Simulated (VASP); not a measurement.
# MgAs3 (Pm-3m) in VASP: notebook

The runs below take MgAs3 through single point, relaxation of cell and atoms, with PBE.

All numbers are computed with VASP 6.6.1; they aren't measurements. Logs are shortened: lines on timing, memory, paths and dates and some standing lists are left out, and cuts for length are marked.

## Step 1: The cell of the first run

Symmetry: Pm-3m, No. 221, cubic system. The conventional cell has a = 4.273 Å, b = 4.273 Å, c = 4.273 Å, α = 90.00°, β = 90.00°, γ = 90.00°. Within 4.0 Å of Mg (site symmetry m-3m) lie 12 As at 3.02 Å. Within 4.0 Å of As (site symmetry 4/mmm) lie 4 Mg at 3.02 Å and 8 As at 3.02 Å.

## Step 2: Single point, PBE

File INCAR:

```
PREC     = Accurate       # precision mode
ENCUT    = 520            # plane-wave cutoff, eV
EDIFF    = 1E-7           # SCF threshold, eV
ISMEAR   = 0              # smearing method
SIGMA    = 0.1            # smearing width, eV
LREAL    = False          # projectors in reciprocal space
LASPH    = True           # aspherical terms in the spheres
NELM     = 100            # most SCF steps
ALGO     = Normal         # electronic algorithm
ISIF     = 2              # what is computed and relaxed
LWAVE    = False          # write WAVECAR
LCHARG   = False          # write CHGCAR
GGA      = PE             # functional
NBANDS   = 16             # bands
```

File KPOINTS:

```
regular mesh
0
Gamma
  12 12 12
```

File POSCAR:

```
MgAs3
1.0
    4.2729156812      0.0000000000      0.0000000000
    0.0000000000      4.2729156812      0.0000000000
    0.0000000000      0.0000000000      4.2729156812
Mg As
1 3
Direct
    0.0000000000      0.0000000000      0.0000000000
    0.0000000000      0.5000000000      0.5000000000
    0.5000000000      0.0000000000      0.5000000000
    0.5000000000      0.5000000000      0.0000000000
```

Potentials or basis: VASP PAW PBE potentials, release 64 (Mg, As).

Launch:

```
cat potpaw_PBE.64/Mg/POTCAR potpaw_PBE.64/As/POTCAR > POTCAR
mpirun -np 1 vasp_std > vasp.out
```

OUTCAR:

```text
PREC = Accurate
   ENCUT = 520
   EDIFF = 1E-7
   ISMEAR = 0
   LREAL = False
   LASPH = True
   NELM = 100
   ISIF = 2
   GGA = PE

 ion  position               nearest neighbor table
   1  0.000  0.000  0.000-   2 3.02   3 3.02   4 3.02   2 3.02   3 3.02   2 3.02   4 3.02   2 3.02
                             3 3.02   4 3.02   3 3.02   4 3.02
   2  0.000  0.500  0.500-   1 3.02   1 3.02   1 3.02   1 3.02
   3  0.500  0.000  0.500-   1 3.02   1 3.02   1 3.02   1 3.02
   4  0.500  0.500  0.000-   1 3.02   1 3.02   1 3.02   1 3.02

  LATTYP: Found a simple cubic cell.
 ALAT       =     4.2729156812

  Lattice vectors:

 A1 = (   4.2729156812,   0.0000000000,   0.0000000000)
 A2 = (   0.0000000000,   4.2729156812,   0.0000000000)
 A3 = (   0.0000000000,   0.0000000000,   4.2729156812)

Analysis of symmetry for initial positions (statically):
=====================================================================
 Subroutine PRICEL returns:
 Original cell was already a primitive cell.

 Routine SETGRP: Setting up the symmetry group for a
 simple cubic supercell.

 Subroutine GETGRP returns: Found 48 space group operations
 (whereof 48 operations were pure point group operations)
 out of a pool of 48 trial point group operations.

The static configuration has the point symmetry O_h .

Analysis of symmetry for dynamics (positions and initial velocities):
=====================================================================
 Subroutine PRICEL returns:
 Original cell was already a primitive cell.

 Routine SETGRP: Setting up the symmetry group for a
 simple cubic supercell.

 Subroutine GETGRP returns: Found 48 space group operations
 (whereof 48 operations were pure point group operations)
 out of a pool of 48 trial point group operations.

The dynamic configuration has the point symmetry O_h .

 Subroutine INISYM returns: Found 48 space group operations
 (whereof 48 operations are pure point group operations),
 and found     1 'primitive' translations

----------------------------------------------------------------------------------------

                                     Primitive cell

  volume of cell :      78.0141

  direct lattice vectors                    reciprocal lattice vectors
     4.272915681  0.000000000  0.000000000     0.234032233  0.000000000  0.000000000
     0.000000000  4.272915681  0.000000000     0.000000000  0.234032233  0.000000000
     0.000000000  0.000000000  4.272915681     0.000000000  0.000000000  0.234032233

  length of vectors
[... 90 lines left out ...]
   IBRION =     -1    ionic relax: 0-MD 1-quasi-New 2-CG
   NFREE  =      0    steps in history (QN), initial steepest desc. (CG)
   ISIF   =      2    stress and relaxation
   ISYM   =      2    0-nonsym 1-usesym 2-fastsym
   POTIM  = 0.5000    time-step for ionic-motion
   TEBEG  =    0.0;   TEEND  =   0.0 temperature during run
   PSTRESS=    0.0 pullay stress
   NELECT =      17.0000    total number of electrons
   NUPDOWN=      -1.0000    fix difference up-down
   EMIN   =  10.00;   EMAX   =-10.00  energy-range for DOS
   EFERMI =   0.00;   METHOD = LEGACY
   ISMEAR =     0;   SIGMA  =   0.10  broadening in eV -4-tet -1-fermi 0-gaus
   EFERMI_NEDOS =   21; number of points for ismear=-14 and -15
   IALGO  =     38    algorithm
   IMIX   =      4    mixing-type and parameters
     AMIX     =   0.40;   BMIX     =  1.00
     AMIX_MAG =   1.60;   BMIX_MAG =  1.00
  volume/ion in A,a.u.               =      19.50       131.62
  Fermi-wavevector in a.u.,A,eV,Ry     =   0.985145  1.861654 13.204599  0.970511
  Thomas-Fermi vector in A             =   2.116430
   LORBIT       =      0    0 simple, 1 ext, 2 COOP (PROOUT), +10 PAW based schemes
   GGA     = PE    functional components
   LHFCALC =     F    Hartree Fock is set to
   AEXX    =    0.0000 exact exchange contribution
   IVDW    =     0    specifies the selected vdW correction
   LEPSILON=     F    determine dielectric tensor
   LRPA    =     F    only Hartree local field effects (RPA)
 non-spin polarized calculation
 Gauss-broadening in eV      SIGMA  =   0.10
  energy-cutoff  :      520.00
  volume of cell :       78.01
 maximum number of plane-waves:      2176
 NGX is ok and might be reduce to    32

 number of electron      17.0000004 magnetization

 Free energy of the ion-electron system (eV)
  ---------------------------------------------------
  ext. energy  EPLUGINS =         0.00000000
  ---------------------------------------------------
  free energy    TOTEN  =       -15.07934235 eV

  energy without entropy =      -15.06930217  energy(sigma->0) =      -15.07432226

 E-fermi :   5.6118     XC(G=0): -10.2135

 val. band max:        5.5942784833   @ k =   0.0833   0.0833   0.0000
 cond. band min:       5.6140691635   @ k =   0.2500   0.1667   0.0833
 fundamental gap:      0.0197906802
 Fermi energy:         5.6117605903

 k-point     1 :       0.0000    0.0000    0.0000
  band No.  band energies     occupation
      1      -8.4617      2.00000
      2      -3.1398      2.00000
      3      -3.1398      2.00000
      4       0.8765      2.00000
      5       0.8765      2.00000
      6       0.8765      2.00000
[... 433 lines left out ...]
      3      -4.3966      2.00000
      4       0.0547      2.00000
      5       2.3266      2.00000
      6       2.8118      2.00000
[... 8 lines left out ...]
     15      11.2591      0.00000
     16      13.3220      0.00000

 [... further k-points ...]

------------------------ aborting loop because EDIFF is reached ----------------------------------------

  FORCE on cell =-STRESS in cart. coord.  units (eV):
  Direction    XX          YY          ZZ          XY          YZ          ZX
  --------------------------------------------------------------------------------------
  -------------------------------------------------------------------------------------
  Total       -0.0131967     -0.0131967     -0.0131967      0.0000000     -0.0000000      0.0000000
  in kB       -0.2710220     -0.2710220     -0.2710220      0.0000000     -0.0000000      0.0000000
  external PRESSURE =      -0.2710220 kB  Pullay stress =       0.0000000 kB

 VOLUME and BASIS-vectors are now :
 -----------------------------------------------------------------------------
  energy-cutoff  :      520.00
  volume of cell :       78.01
      direct lattice vectors                 reciprocal lattice vectors
     4.272915681  0.000000000  0.000000000     0.234032233  0.000000000  0.000000000
     0.000000000  4.272915681  0.000000000     0.000000000  0.234032233  0.000000000
     0.000000000  0.000000000  4.272915681     0.000000000  0.000000000  0.234032233

 POSITION                                       TOTAL-FORCE (eV/Angst)
 -----------------------------------------------------------------------------------
      0.00000      0.00000      0.00000         0.000000      0.000000      0.000000
      0.00000      2.13646      2.13646         0.000000      0.000000      0.000000
      2.13646      0.00000      2.13646         0.000000      0.000000      0.000000
      2.13646      2.13646      0.00000         0.000000      0.000000      0.000000
 -----------------------------------------------------------------------------------
    total drift:                                0.000000     -0.000000     -0.000000

  FREE ENERGIE OF THE ION-ELECTRON SYSTEM (eV)
  ---------------------------------------------------
  free  energy   TOTEN  =       -15.0793423542 eV

  energy  without entropy=      -15.0693021704  energy(sigma->0) =      -15.07432226
```

stdout:

```text
POSCAR found type information on POSCAR MgAs
 POSCAR found :  2 types and       4 ions
 scaLAPACK will be used
 LDA part: xc-table for (Slater+PW92), standard interpolation
 POSCAR, INCAR and KPOINTS ok, starting setup
 FFT: planning ... GRIDC
 FFT: planning ... GRID_SOFT
 FFT: planning ... GRID
 WAVECAR not read
 entering main loop
```

It took 30 s on 1 thread of Intel Xeon 6975P-C (Granite Rapids), shared host; peak memory 0.24 GiB.

What came out:

| Quantity | Value |
| --- | --- |
| Free energy | -15.0793 eV |
| Pressure | 0.0 GPa |
| Band gap on the k mesh | zero (an odd number of electrons rules out a gap without spin polarisation) |

Caveat: an odd number of electrons without spin polarisation forces a metal; a magnetic or distorted state may lie lower.

## Step 3: Relaxation of cell and atoms, PBE

This run uses another cell than the first one, of 19.80 Å³/atom.

File INCAR:

```
SYSTEM = MgAs3
PREC = Accurate
ENCUT = 600
EDIFF = 1E-6
ISMEAR = 0
SIGMA = 0.1
LREAL = .FALSE.
LASPH = .TRUE.
NELM = 100
ALGO = Normal
ISIF = 3
LWAVE = .FALSE.
LCHARG = .FALSE.
GGA = PE
IBRION = 2
NSW = 100
EDIFFG = -0.01
```

File KPOINTS:

```
regular mesh
0
G
  12 12 12
  0 0 0
```

File POSCAR:

```
MgAs3
1.0
    4.2947410701      0.0000000000      0.0000000000
    0.0000000000      4.2947410701      0.0000000000
    0.0000000000      0.0000000000      4.2947410701
Mg As
1 3
Direct
    0.0000000000      0.0000000000      0.0000000000
    0.0000000000      0.5000000000      0.5000000000
    0.5000000000      0.0000000000      0.5000000000
    0.5000000000      0.5000000000      0.0000000000
```

Potentials or basis: VASP PAW PBE potentials, release 64 (Mg, As).

Launch:

```
cat potpaw_PBE.64/Mg/POTCAR potpaw_PBE.64/As/POTCAR > POTCAR
mpirun -np 1 vasp_std > vasp.out
```

OUTCAR:

```text
SYSTEM = MgAs3
   PREC = Accurate
   ENCUT = 600
   EDIFF = 1E-6
   ISMEAR = 0
   LREAL = .FALSE.
   LASPH = .TRUE.
   NELM = 100
   ISIF = 3
   GGA = PE
   IBRION = 2
   NSW = 100
   EDIFFG = -0.01

 ion  position               nearest neighbor table
   1  0.000  0.000  0.000-   2 3.04   3 3.04   4 3.04   2 3.04   3 3.04   2 3.04   4 3.04   2 3.04
                             3 3.04   4 3.04   3 3.04   4 3.04
   2  0.000  0.500  0.500-   1 3.04   1 3.04   1 3.04   1 3.04
   3  0.500  0.000  0.500-   1 3.04   1 3.04   1 3.04   1 3.04
   4  0.500  0.500  0.000-   1 3.04   1 3.04   1 3.04   1 3.04

  LATTYP: Found a simple cubic cell.
 ALAT       =     4.2947410701

  Lattice vectors:

 A1 = (   4.2947410701,   0.0000000000,   0.0000000000)
 A2 = (   0.0000000000,   4.2947410701,   0.0000000000)
 A3 = (   0.0000000000,   0.0000000000,   4.2947410701)

Analysis of symmetry for initial positions (statically):
=====================================================================
 Subroutine PRICEL returns:
 Original cell was already a primitive cell.

 Routine SETGRP: Setting up the symmetry group for a
 simple cubic supercell.

 Subroutine GETGRP returns: Found 48 space group operations
 (whereof 48 operations were pure point group operations)
 out of a pool of 48 trial point group operations.

The static configuration has the point symmetry O_h .

Analysis of symmetry for dynamics (positions and initial velocities):
=====================================================================
 Subroutine PRICEL returns:
 Original cell was already a primitive cell.

 Routine SETGRP: Setting up the symmetry group for a
 simple cubic supercell.

 Subroutine GETGRP returns: Found 48 space group operations
 (whereof 48 operations were pure point group operations)
 out of a pool of 48 trial point group operations.

The dynamic configuration has the point symmetry O_h .

 Subroutine INISYM returns: Found 48 space group operations
 (whereof 48 operations are pure point group operations),
 and found     1 'primitive' translations

----------------------------------------------------------------------------------------

                                     Primitive cell
[... 142 lines left out ...]
  ---------------------------------------------------
  free energy    TOTEN  =       -15.07535738 eV

  energy without entropy =      -15.06524710  energy(sigma->0) =      -15.07030224

------------------------ aborting loop because EDIFF is reached ----------------------------------------

  FORCE on cell =-STRESS in cart. coord.  units (eV):
  Direction    XX          YY          ZZ          XY          YZ          ZX
  --------------------------------------------------------------------------------------
  -------------------------------------------------------------------------------------
  Total       -0.5227209     -0.5227209     -0.5227209     -0.0000000      0.0000000     -0.0000000
  in kB      -10.5723005    -10.5723005    -10.5723005     -0.0000000      0.0000000     -0.0000000
  external PRESSURE =     -10.5723005 kB  Pullay stress =       0.0000000 kB
[... 63 lines left out ...]
--------------------------------------- Ionic step        3  -------------------------------------------

 number of electron      17.0000001 magnetization

 Free energy of the ion-electron system (eV)
  ---------------------------------------------------
  ext. energy  EPLUGINS =         0.00000000
  ---------------------------------------------------
  free energy    TOTEN  =       -15.07946943 eV

  energy without entropy =      -15.06943097  energy(sigma->0) =      -15.07445020

 E-fermi :   5.6155     XC(G=0): -10.2151

 val. band max:        5.5978972412   @ k =   0.0833   0.0833   0.0000
 cond. band min:       5.6181293579   @ k =   0.2500   0.1667   0.0833
 fundamental gap:      0.0202321167
 Fermi energy:         5.6155280503

 k-point     1 :       0.0000    0.0000    0.0000
  band No.  band energies     occupation
      1      -8.4609      2.00000
      2      -3.1358      2.00000
      3      -3.1358      2.00000
      4       0.8783      2.00000
      5       0.8783      2.00000
      6       0.8783      2.00000
      7       5.2200      2.00000
      8       6.2308      0.00000
      9       6.2308      0.00000
     10       6.2308      0.00000
     11       8.4160      0.00000
     12       8.4160      0.00000
[... 331 lines left out ...]
 k-point    24 :       0.4167    0.3333    0.0000
  band No.  band energies     occupation
      1      -6.6464      2.00000
      2      -5.3636      2.00000
      3      -4.3938      2.00000
      4       0.0566      2.00000
      5       2.3294      2.00000
      6       2.8142      2.00000
      7       4.0004      2.00000
      8       4.2050      2.00000
      9       4.8514      2.00000
     10       5.5885      1.29778
     11       7.7777      0.00000
     12       8.7413      0.00000

 [... further k-points ...]

------------------------ aborting loop because EDIFF is reached ----------------------------------------

  FORCE on cell =-STRESS in cart. coord.  units (eV):
  Direction    XX          YY          ZZ          XY          YZ          ZX
  --------------------------------------------------------------------------------------
  -------------------------------------------------------------------------------------
  Total        0.0001084      0.0001084      0.0001084      0.0000000      0.0000000      0.0000000
  in kB        0.0022275      0.0022275      0.0022275      0.0000000      0.0000000      0.0000000
  external PRESSURE =       0.0022275 kB  Pullay stress =       0.0000000 kB
[... 19 lines left out ...]
  FREE ENERGIE OF THE ION-ELECTRON SYSTEM (eV)
  ---------------------------------------------------
  free  energy   TOTEN  =       -15.0794694274 eV

  energy  without entropy=      -15.0694309665  energy(sigma->0) =      -15.07445020

 reached required accuracy - stopping structural energy minimisation
```

Run time: 70 s. Hardware: 1 thread of Intel Xeon 6975P-C (Granite Rapids), shared host; peak memory 0.29 GiB.

What came out:

| Property | Result |
| --- | --- |
| Free energy | -15.0795 eV |
| Relaxed volume | 19.50 Å³/atom |
| Relaxed cell | a = 4.272 Å, b = 4.272 Å, c = 4.272 Å, α = 90.00°, β = 90.00°, γ = 90.00° |
| Space group after relaxing (to 0.1 Å) | Pm-3m (No. 221) |
| Energy gained by relaxing | 1.0 meV/atom |
| Ionic steps | 3 |
| Pressure after relaxing | 0.0 GPa |
| Band gap on the k mesh | zero (an odd number of electrons rules out a gap without spin polarisation) |

The path:
| step | energy change (eV) | largest force (eV/Å) | pressure (GPa) | volume (Å³) |
| --- | --- | --- | --- | --- |
| 1 | 0.0000 | 0.0000 | -1.06 | 79.22 |
| 2 | -0.0039 | 0.0000 | 0.23 | 77.73 |
| 3 | -0.0041 | 0.0000 | 0.00 | 77.98 |

Final structure:
```
CELL_PARAMETERS angstrom
4.27238 0.00000 0.00000
0.00000 4.27238 0.00000
0.00000 0.00000 4.27238
ATOMIC_POSITIONS crystal
Mg 0.00000 0.00000 0.00000
As 0.00000 0.50000 0.50000
As 0.50000 0.00000 0.50000
As 0.50000 0.50000 0.00000
```

Levels at points of the mesh, in eV from the Fermi level:
```
           k point  band 7  band 8  band 9  band 10  band 11  band 12
(0.00, 0.00, 0.00)   -0.40    0.62    0.62     0.62     2.80     2.80
(0.50, 0.00, 0.00)   -2.02   -2.02   -1.59    -0.81     2.45     2.45
(0.50, 0.50, 0.00)   -1.54   -1.50   -1.49    -1.49     3.05     3.12
(0.50, 0.50, 0.50)   -5.51   -1.44    4.04     4.04     4.05     4.05
```

Caveat: an odd number of electrons without spin polarisation forces a metal; a magnetic or distorted state may lie lower.

The gap in the log of VASP goes by the Fermi energy; the results here count the filled bands.